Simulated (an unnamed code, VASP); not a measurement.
**One calculation of P, two programs**

```
CELL_PARAMETERS angstrom
1.96649 -3.45370 0.00000
1.96649 3.45370 0.00000
0.00000 0.00000 3.72400
ATOMIC_POSITIONS crystal
P 0.75000 0.25000 0.35541
P 0.25000 0.75000 0.64459
P 0.00000 0.00000 0.00000
P 0.50000 0.50000 0.00000
```

Alike in both runs: task relaxation of cell and atoms; functional PBE; k mesh 6 × 6 × 6; occupations gaussian, width 0.1 eV; no spin polarisation.

```csv
,VASP,unnamed code
version,VASP 6.6.1,unnamed code
potentials or method,"VASP PAW PBE potentials, release 64 (P)","scalar-relativistic, plane waves, PAW"
plane-wave cutoff (eV),600,420
valence electrons in the cell,20,20
```

|  | VASP | unnamed code | unnamed code less VASP |
| --- | --- | --- | --- |
| gap on the k mesh at the Fermi level, each at its own relaxed structure (eV) | none | none | - |
| relaxed volume (Å³/atom) | 14.52 | 14.59 | +0.074 |
| relaxed length of the cell vector where the two differ most in proportion (Å) | 4.218 | 4.229 | +0.0109 |

A gap of «none» marks a metal or a gap that the smearing closes.

Time and hardware:

|  | VASP | unnamed code |
| --- | --- | --- |
| wall time | not given | 34 s |
| run on | 1 core | 1 thread |
| processor | Intel Xeon Platinum 8488C (Sapphire Rapids) | Arm Neoverse V1 |
| launch command | `mpirun -np 1 vasp_std > vasp.out` | `dft run input.yaml --threads 1 --pin off --max-ram 2560MiB --backend cpu --events-out ev --progress --plain --runs-dir out` |

Each time is that of a single run on a host shared with other jobs, which can slow it. The unnamed code's time covers its whole relaxation, of 13 steps. The unnamed code was a development build. These times show the scale of the cost.
